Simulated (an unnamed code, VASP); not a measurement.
# TaTeS: VASP beside the unnamed code

```xyz
3
Lattice="3.6363 0.0000 0.0000 -1.8182 3.1491 0.0000 0.0000 0.0000 32.0000" Properties=species:S:1:pos:R:3 pbc="T T T"
Ta    0.0000    0.0000   16.1822
S     0.0000    2.0994   17.5253
Te    1.8182    1.0497   14.2925
```

Change from the starting cell: biaxial strain +0.040, atoms relaxed.

Alike in both runs: functional PBE; dispersion D3(BJ); k mesh 15 × 15 × 1; occupations gaussian, width 0.1 eV; no spin polarisation.

The unnamed code relaxed the structure, and its values are those at the end. VASP's run is a single point on that final structure, the one shown.

|  | VASP | unnamed code |
| --- | --- | --- |
| version | VASP 6.6.1 | unnamed code |
| potentials or method | VASP PAW PBE potentials, release 64 (Ta_pv, S, Te), cutoff 520 eV | scalar-relativistic, plane waves, PAW |
| valence electrons in the cell | 23 | 35 |

```csv
,VASP,unnamed code,unnamed code less VASP
gap on the k mesh at the Fermi level (eV),none,none,-
rms of the force components (eV/Å),0.009,0.003,-0.0056
```

A gap of «none» marks a metal or a gap that the smearing closes. VASP's potentials hold 23 valence electrons a cell and the unnamed code's 35, so a difference there can come from the potentials and not from the codes. The unnamed code's warnings: stress scf threshold loose.

Spin-orbit coupling is off throughout.
